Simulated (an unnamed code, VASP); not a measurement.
**Two plane-wave programs on CdSiN2**

POSCAR

```
CdSiN2
1.0
    3.1173230796      0.0000000000      0.0000000000
   -1.5586615398      2.6996809788      0.0000000000
    0.0000000000      0.0000000000      5.6871425087
Cd Si N
1 1 2
Direct
    0.3333333333      0.6666666667      0.0111955228
    0.6666666667      0.3333333333      0.5225606478
    0.3333333333      0.6666666667      0.4094966602
    0.6666666667      0.3333333333      0.8067471692
```

Contents of INCAR.step1:

```
SYSTEM = CdSiN2
ALGO = Normal
EDIFF = 1E-5
ENCUT = 660
GGA = PE
GGA_COMPAT = .False.
ISMEAR = -1
LASPH = .True.
LCHARG = .False.
LREAL = .False.
LWAVE = .True.
NBANDS = 21
NELM = 120
PREC = Accurate
SIGMA = 0.02
```

The input INCAR.step2:

```
SYSTEM = CdSiN2
ALGO = Normal
EDIFF = 1E-6
ENCUT = 660
GGA_COMPAT = .False.
ISIF = 2
ISMEAR = -1
ISTART = 1
LASPH = .True.
LCHARG = .False.
LMIXTAU = .True.
LREAL = .False.
LWAVE = .False.
METAGGA = R2SCAN
NBANDS = 21
NELM = 120
PREC = Accurate
SIGMA = 0.02
```

The input KPOINTS:

```
k-points
0
Gamma
  12 12 4
  0 0 0
```

Input for the unnamed code:

```yaml
crystal:
  lattice:
    - [3.1173230796, 0.0, 0.0]
    - [-1.5586615398, 2.6996809788, 0.0]
    - [0.0, 0.0, 5.6871425087]
  atoms:
    - { symbol: Cd, position: [0.3333333333, 0.6666666667, 0.0111955228] }
    - { symbol: Si, position: [0.6666666667, 0.3333333333, 0.5225606478] }
    - { symbol: "N", position: [0.3333333333, 0.6666666667, 0.4094966602] }
    - { symbol: "N", position: [0.6666666667, 0.3333333333, 0.8067471692] }
kpoints:
  mp_grid: { grid: [12, 12, 4] }
  band_path:
    path:
      - [0.0, 0.0, 0.0]
      - [0.5, 0.0, 0.0]
      - [0.3333333333, 0.3333333333, 0.0]
      - [0.0, 0.0, 0.5]
      - [0.5, 0.0, 0.5]
      - [0.3333333333, 0.3333333333, 0.5]
      - [0.0, 0.0, -0.11613]
    npoints: 1
hamiltonian:
  xc: r2scan
scf:
  occupations: { method: fermi_dirac, width: 0.02 }
  n_extra_bands: 5
output:
  forces: true
  stress: true
  eigenvalues: true
```

Change from the starting cell: uniaxial_z strain -1.0%.

Alike in both runs: task single point; functional r2SCAN; k mesh 12 × 12 × 4; occupations fermi-dirac, width 0.02 eV; no spin polarisation.

|  | VASP | unnamed code |
| --- | --- | --- |
| version | VASP 6.6.1 | unnamed code |
| potentials or method | VASP PAW PBE potentials, release 64 (Cd, Si, N) | plane waves, PAW |
| plane-wave cutoff (eV) | 660 | 500 |
| valence electrons in the cell | 26 | 34 |

```tsv
	VASP	unnamed code	unnamed code less VASP
pressure (GPa)	3.3	2.0	-1.33
traceless stress, the component that is largest in VASP (GPa)	2.09	2.12	+0.030
rms of the force components (eV/Å)	0.067	0.000	-0.0666
```

VASP's potentials were made for PBE, not for r2SCAN. Atom by atom the forces differ by 0.067 eV/Å (rms over components). The functional is the same, so the differences come from potentials, cutoffs and numerics. VASP's potentials hold 26 valence electrons a cell and the unnamed code's 34, so a difference there can come from the potentials and not from the codes.

Cost of the runs:

- unnamed code: 12 s of wall time on 4 threads of an Intel Xeon at 2.5 GHz (Skylake/Cascade Lake), started by `dft run input.yaml --threads 4 --pin off --max-ram 4608MiB --backend cpu --events-out ev --progress --plain --runs-dir out`.

Each time is that of a single run on a host shared with other jobs, which can slow it. A time includes anything else that the run computed. The unnamed code was a development build. These times show the scale of the cost.
